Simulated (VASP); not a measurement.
SnSe, 2 atoms in the cell. The structure is cubic, space group Fm-3m (No. 225). Conventional cell: a = 5.893 Å, b = 5.893 Å, c = 5.893 Å, α = 90.00°, β = 90.00°, γ = 90.00°. Within 3.9 Å of Sn (site symmetry m-3m) lie 6 Se at 2.95 Å. Se (site symmetry m-3m) has 6 Sn at 2.95 Å within 3.9 Å. 

* Program: VASP 6.6.1
* Task: relaxation of cell and atoms
* Functional: LDA
* Potentials or basis: VASP PAW LDA potentials, release 64 (Sn_d, Se)
* Cutoff: 500 eV
* k mesh: 8 × 8 × 8
* Occupations: gaussian, width 0.01 eV
* Spin: no spin polarisation
* Target pressure: 6 GPa
* Dipole correction: no
* Further INCAR settings: ALGO = Normal; EDIFF = 1e-07; IBRION = 2; EDIFFG = -0.001; NSW = 80; ISIF = 3

Potentials or basis: VASP PAW LDA potentials, release 64 (Sn_d, Se).

Command:

```console
$ cat potpaw_LDA.64/Sn_d/POTCAR potpaw_LDA.64/Se/POTCAR > POTCAR
$ mpirun -np 1 vasp_std > vasp.out
```

Hardware: 1 thread of Intel Xeon 8481C, with other jobs on the host.

Question: How long does it take, and how much memory?

Answer: Run time: 52 s on 1 thread of Intel Xeon 8481C, on a shared host, peak memory 0.17 GiB. Counts: scf iterations 48, k points 29, ion steps 6.
